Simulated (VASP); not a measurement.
# ZnCu2SnS4 (I-4) in VASP: further runs

Runs on ZnCu2SnS4. Level: PBE. Tasks: single point.

Everything below comes from runs of VASP 6.6.1. Logs are shortened: lines on timing, memory, paths and dates and some standing lists are left out, and cuts for length are marked.

### Step 1. The cell of the first run

The structure is tetragonal, space group I-4 (No. 82). Conventional cell: a = 5.471 Å, b = 5.471 Å, c = 10.940 Å, α = 90.00°, β = 90.00°, γ = 90.00°. Within 3.1 Å of Zn (site symmetry -4) lie 4 S at 2.37 Å. Cu (site symmetry -4) has 4 S at 2.32 Å within 3.1 Å. Cu (site symmetry -4) has 4 S at 2.32 Å within 3.1 Å. Within 3.3 Å of Sn (site symmetry -4) lie 4 S at 2.48 Å. Within 3.1 Å of S (site symmetry 1) lie 2 Cu at 2.32 Å and 1 Zn at 2.37 Å and 1 Sn at 2.48 Å.

### Step 2. Single point, PBE

The input, INCAR:

```
SYSTEM = ZnCu2SnS4
PREC = Accurate
ENCUT = 520
EDIFF = 1E-6
ISMEAR = -1
SIGMA = 0.15
LREAL = .False.
LASPH = .True.
NELM = 60
ALGO = Normal
ISIF = 2
LWAVE = .False.
LCHARG = .True.
GGA = PE
LELF = .True.
LVHAR = .True.
NBANDS = 46
```

The input, KPOINTS:

```
regular mesh
0
Gamma
  10 10 10
  0 0 0
```

The input, POSCAR:

```
ZnCu2SnS4
1.0
   -2.7353198716      2.7353198716      5.4699328887
    2.7353198716     -2.7353198716      5.4699328887
    2.7353198716      2.7353198716     -5.4699328887
Zn Cu Sn S
1 2 1 4
Direct
    0.2500000000      0.7500000000      0.5000000000
    0.0000000000      0.0000000000      0.0000000000
    0.7500000000      0.2500000000      0.5000000000
    0.5000000000      0.5000000000      0.0000000000
    0.3707079555      0.8962981817      1.0079314927
    0.1037018183      0.1116333110      0.4744097738
    0.8883666890      0.3627764628     -0.0079314927
    0.6372235372      0.6292920445      0.5255902262
```

Potentials or basis: VASP PAW PBE potentials, release 64 (Zn, Cu, Sn_d, S).

Command:

```bash
$ cat potpaw_PBE.64/Zn/POTCAR potpaw_PBE.64/Cu/POTCAR potpaw_PBE.64/Sn_d/POTCAR potpaw_PBE.64/S/POTCAR > POTCAR
$ mpirun -np 1 vasp_std > vasp.out
```

OUTCAR:

```text
SYSTEM = ZnCu2SnS4
   PREC = Accurate
   ENCUT = 520
   EDIFF = 1E-6
   ISMEAR = -1
   LREAL = .False.
   LASPH = .True.
   NELM = 60
   ISIF = 2
   GGA = PE

 ion  position               nearest neighbor table
   1  0.250  0.750  0.500-   6 2.37   8 2.37   7 2.37   5 2.37
   2  0.000  0.000  0.000-   6 2.32   5 2.32   7 2.32   8 2.32
   3  0.750  0.250  0.500-   7 2.32   8 2.32   5 2.32   6 2.32
   4  0.500  0.500  0.000-   5 2.48   6 2.48   7 2.48   8 2.48
   5  0.371  0.896  0.008-   3 2.32   2 2.32   1 2.37   4 2.48
   6  0.104  0.112  0.474-   3 2.32   2 2.32   1 2.37   4 2.48
   7  0.888  0.363  0.992-   3 2.32   2 2.32   1 2.37   4 2.48
   8  0.637  0.629  0.526-   3 2.32   2 2.32   1 2.37   4 2.48

  LATTYP: Found a body centered tetragonal cell.
 ALAT       =     5.4706397432
 C/A-ratio  =     1.9997415825

  Lattice vectors:

 A1 = (  -2.7353198716,   2.7353198716,   5.4699328887)
 A2 = (   2.7353198716,  -2.7353198716,   5.4699328887)
 A3 = (   2.7353198716,   2.7353198716,  -5.4699328887)

Analysis of symmetry for initial positions (statically):
=====================================================================
 Subroutine PRICEL returns:
 Original cell was already a primitive cell.

 Routine SETGRP: Setting up the symmetry group for a
 body centered tetragonal supercell.

 Subroutine GETGRP returns: Found  4 space group operations
 (whereof  4 operations were pure point group operations)
 out of a pool of 16 trial point group operations.

The static configuration has the point symmetry S_4 .

Analysis of symmetry for dynamics (positions and initial velocities):
=====================================================================
 Subroutine PRICEL returns:
 Original cell was already a primitive cell.

 Routine SETGRP: Setting up the symmetry group for a
 body centered tetragonal supercell.

 Subroutine GETGRP returns: Found  4 space group operations
 (whereof  4 operations were pure point group operations)
 out of a pool of 16 trial point group operations.

The dynamic configuration has the point symmetry S_4 .

 Subroutine INISYM returns: Found  4 space group operations
 (whereof  4 operations are pure point group operations),
 and found     1 'primitive' translations

----------------------------------------------------------------------------------------

                                     Primitive cell

  volume of cell :     163.7036

  direct lattice vectors                    reciprocal lattice vectors
    -2.735319872  2.735319872  5.469932889     0.000000000  0.182793978  0.091408800
     2.735319872 -2.735319872  5.469932889     0.182793978  0.000000000  0.091408800
     2.735319872  2.735319872 -5.469932889     0.182793978  0.182793978  0.000000000

  length of vectors
     6.699560837  6.699560837  6.699560837     0.204375162  0.204375162  0.258509723

  position of ions in fractional coordinates (direct lattice)
     0.250000000  0.750000000  0.500000000
     0.000000000  0.000000000  0.000000000
     0.750000000  0.250000000  0.500000000
     0.500000000  0.500000000  0.000000000
     0.370707956  0.896298182  0.007931493
     0.103701818  0.111633311  0.474409774
     0.888366689  0.362776463  0.992068507
     0.637223537  0.629292044  0.525590226

  ion indices of the primitive-cell ions
   primitive index   ion index
                 1           1
                 2           2
                 3           3
                 4           4
                 5           5
                 6           6
                 7           7
                 8           8

----------------------------------------------------------------------------------------

 KPOINTS: regular mesh

Automatic generation of k-mesh.
 Grid dimensions read from file:
 generate k-points for:   10   10   10

 Generating k-lattice:

  Cartesian coordinates                     Fractional coordinates (reciprocal lattice)
     0.000000000  0.018279398  0.009140880     0.100000000  0.000000000 -0.000000000
     0.018279398  0.000000000  0.009140880     0.000000000  0.100000000 -0.000000000
     0.018279398  0.018279398  0.000000000     0.000000000  0.000000000  0.100000000

  Length of vectors
     0.020437516  0.020437516  0.025850972

  Shift w.r.t. Gamma in fractional coordinates (k-lattice)
     0.000000000  0.000000000  0.000000000

 Subroutine IBZKPT returns following result:
 ===========================================

 Found    144 irreducible k-points:

 Following reciprocal coordinates:
            Coordinates               Weight
  0.000000  0.000000  0.000000      1.000000
  0.100000  0.000000  0.000000      8.000000
  0.200000  0.000000  0.000000      8.000000
  0.300000  0.000000 -0.000000      8.000000
  0.400000  0.000000 -0.000000      8.000000
  0.500000  0.000000  0.000000      4.000000
[... 16 lines left out ...]
  0.200000  0.200000  0.000000      8.000000
  0.300000  0.200000  0.000000      8.000000
 [... further k-points ...]
   k-points           NKPTS =    144   k-points in BZ     NKDIM =    144   number of bands    NBANDS=     46
   number of dos      NEDOS =    301   number of ions     NIONS =      8
   total plane-waves  NPLWV = 125000
   dimension x,y,z NGX =    50 NGY =   50 NGZ =   50
   dimension x,y,z NGXF=   100 NGYF=  100 NGZF=  100
   ions per type =               1   2   1   4
   NGX,Y,Z   is equivalent  to a cutoff of  12.41, 12.41, 12.41 a.u.
   NGXF,Y,Z  is equivalent  to a cutoff of  24.81, 24.81, 24.81 a.u.
 SYSTEM =  ZnCu2SnS4
   PREC   = accura    normal or accurate (medium, high low for compatibility)
   ISTART =      0    job   : 0-new  1-cont  2-samecut
   ICHARG =      2    charge: 1-file 2-atom 10-const
   ISPIN  =      1    spin polarized calculation?
   LNONCOLLINEAR =      F non collinear calculations
   LSORBIT =      F    spin-orbit coupling
   LASPH  =      T    aspherical Exc in radial PAW
   ENCUT  =  520.0 eV  38.22 Ry    6.18 a.u.  12.46 12.46 12.46*2*pi/ulx,y,z
   NELM   =     60;   NELMIN=  2; NELMDL= -5     # of ELM steps
   EDIFF  = 0.1E-05   stopping-criterion for ELM
   LREAL  =      F    real-space projection
   EDIFFG = 0.1E-04   stopping-criterion for IOM
   NSW    =      0    number of steps for IOM
   IBRION =     -1    ionic relax: 0-MD 1-quasi-New 2-CG
   NFREE  =      0    steps in history (QN), initial steepest desc. (CG)
   ISIF   =      2    stress and relaxation
   ISYM   =      2    0-nonsym 1-usesym 2-fastsym
   POTIM  = 0.5000    time-step for ionic-motion
   TEBEG  =    0.0;   TEEND  =   0.0 temperature during run
   PSTRESS=    0.0 pullay stress
   NELECT =      72.0000    total number of electrons
   NUPDOWN=      -1.0000    fix difference up-down
   EMIN   =  10.00;   EMAX   =-10.00  energy-range for DOS
   EFERMI =   0.00;   METHOD = LEGACY
   ISMEAR =    -1;   SIGMA  =   0.15  broadening in eV -4-tet -1-fermi 0-gaus
   EFERMI_NEDOS =   21; number of points for ismear=-14 and -15
   IALGO  =     38    algorithm
   IMIX   =      4    mixing-type and parameters
     AMIX     =   0.40;   BMIX     =  1.00
     AMIX_MAG =   1.60;   BMIX_MAG =  1.00
  volume/ion in A,a.u.               =      20.46       138.09
  Fermi-wavevector in a.u.,A,eV,Ry     =   1.244991  2.352692 21.089070  1.550003
  Thomas-Fermi vector in A             =   2.379233
   LORBIT       =      0    0 simple, 1 ext, 2 COOP (PROOUT), +10 PAW based schemes
   GGA     = PE    functional components
   LHFCALC =     F    Hartree Fock is set to
   AEXX    =    0.0000 exact exchange contribution
   IVDW    =     0    specifies the selected vdW correction
   LEPSILON=     F    determine dielectric tensor
   LRPA    =     F    only Hartree local field effects (RPA)
 non-spin polarized calculation
  energy-cutoff  :      520.00
  volume of cell :      163.70
 maximum number of plane-waves:      4442
 NGX is ok and might be reduce to    50

 number of electron      72.0000036 magnetization

 Free energy of the ion-electron system (eV)
  ---------------------------------------------------
  ext. energy  EPLUGINS =         0.00000000
  ---------------------------------------------------
  free energy    TOTEN  =       -32.60959262 eV

  energy without entropy =      -32.56179968  energy(sigma->0) =      -32.58569615

 E-fermi :   4.9635     XC(G=0):  -9.6890

 val. band max:        4.7304360290   @ k =   0.0000   0.0000   0.0000
 cond. band min:       5.1213962537   @ k =  -0.1000  -0.1000   0.1000
 fundamental gap:      0.3909602247
 Fermi energy:         4.9634814501

 k-point     1 :       0.0000    0.0000    0.0000
  band No.  band energies     occupation
      1     -17.5534      2.00000
      2     -17.5494      2.00000
      3     -17.5494      2.00000
      4     -17.4850      2.00000
      5     -17.4802      2.00000
      6      -9.6847      2.00000
[... 38 lines left out ...]
     45       9.9733      0.00000
     46      10.2928      0.00000

 k-point     2 :       0.1000    0.0000    0.0000
  band No.  band energies     occupation
      1     -17.5534      2.00000
      2     -17.5495      2.00000
      3     -17.5494      2.00000
      4     -17.4849      2.00000
      5     -17.4802      2.00000
      6      -9.6519      2.00000
[... 38 lines left out ...]
     45      10.0199      0.00000
     46      10.2443      0.00000

 k-point     3 :       0.2000    0.0000    0.0000
  band No.  band energies     occupation
      1     -17.5535      2.00000
      2     -17.5496      2.00000
      3     -17.5494      2.00000
      4     -17.4848      2.00000
      5     -17.4801      2.00000
      6      -9.5563      2.00000
[... 38 lines left out ...]
     45      10.0311      0.00000
     46      10.3757      0.00000

 k-point     4 :       0.3000    0.0000   -0.0000
  band No.  band energies     occupation
      1     -17.5536      2.00000
      2     -17.5497      2.00000
      3     -17.5494      2.00000
      4     -17.4847      2.00000
      5     -17.4800      2.00000
      6      -9.4072      2.00000
[... 920 lines left out ...]
     45      10.1295      0.00000
     46      10.2816      0.00000

 k-point    23 :       0.2000    0.2000    0.0000
  band No.  band energies     occupation
      1     -17.5537      2.00000
      2     -17.5496      2.00000
      3     -17.5495      2.00000
      4     -17.4847      2.00000
      5     -17.4800      2.00000
      6      -9.3927      2.00000
[... 38 lines left out ...]
     45      10.2119      0.00000
     46      10.4099      0.00000

 k-point    24 :       0.3000    0.2000    0.0000
  band No.  band energies     occupation
      1     -17.5538      2.00000
      2     -17.5497      2.00000
      3     -17.5495      2.00000
      4     -17.4845      2.00000
      5     -17.4800      2.00000
      6      -9.2437      2.00000
[... 38 lines left out ...]
     45      10.3446      0.00000
     46      10.6138      0.00000

 [... further k-points ...]

------------------------ aborting loop because EDIFF is reached ----------------------------------------

  FORCE on cell =-STRESS in cart. coord.  units (eV):
  Direction    XX          YY          ZZ          XY          YZ          ZX
  --------------------------------------------------------------------------------------
  -------------------------------------------------------------------------------------
  Total        0.0661957      0.0661957      0.0719525      0.0000001      0.0000000      0.0000000
  in kB        0.6478610      0.6478610      0.7042035      0.0000008      0.0000000      0.0000000
  external PRESSURE =       0.6666419 kB  Pullay stress =       0.0000000 kB

 VOLUME and BASIS-vectors are now :
 -----------------------------------------------------------------------------
  energy-cutoff  :      520.00
  volume of cell :      163.70
      direct lattice vectors                 reciprocal lattice vectors
    -2.735319872  2.735319872  5.469932889     0.000000000  0.182793978  0.091408800
     2.735319872 -2.735319872  5.469932889     0.182793978  0.000000000  0.091408800
     2.735319872  2.735319872 -5.469932889     0.182793978  0.182793978  0.000000000

 POSITION                                       TOTAL-FORCE (eV/Angst)
 -----------------------------------------------------------------------------------
      2.73532      0.00000      2.73497        -0.000000     -0.000000     -0.000000
      0.00000      0.00000      0.00000        -0.000000     -0.000000      0.000000
      0.00000      2.73532      2.73497        -0.000000      0.000000     -0.000000
      0.00000      0.00000      5.46993        -0.000000     -0.000000     -0.000000
      1.45935     -1.41596      6.88705        -0.027840      0.017536     -0.017155
      1.31936      1.27597     -1.41712         0.017536      0.027840      0.017155
      1.27597      4.15128      1.41712         0.027840     -0.017536     -0.017155
      1.41596      1.45935      4.05281        -0.017536     -0.027840      0.017155
 -----------------------------------------------------------------------------------
    total drift:                                0.000015      0.000015      0.000019

  FREE ENERGIE OF THE ION-ELECTRON SYSTEM (eV)
  ---------------------------------------------------
  free  energy   TOTEN  =       -32.6095926220 eV

  energy  without entropy=      -32.5617996784  energy(sigma->0) =      -32.58569615
```

Run time: 68 min. Hardware: 1 thread of Intel Xeon 8259CL, shared host; peak memory 1.1 GiB.

Results:

* Free energy: -32.6096 eV
* Pressure: 0.1 GPa
* Largest force: 0.037 eV/Å
* Band gap on the k mesh: 0.07 eV

Forces in eV/Å, atoms in the order of the input:
```
Zn   0.000  0.000  0.000
Cu   0.000  0.000  0.000
Cu   0.000  0.000  0.000
Sn   0.000  0.000  0.000
S   -0.028  0.018 -0.017
S    0.018  0.028  0.017
S    0.028 -0.018 -0.017
S   -0.018 -0.028  0.017
```

Caveat: the smearing spreads over this small gap; semilocal functionals underestimate gaps, and a narrow one can read as zero; spin-orbit coupling is left out, which moves the levels of the heavy elements.

[end of part 1 of 2]

The gap in the log of VASP goes by the Fermi energy; the results here count the filled bands.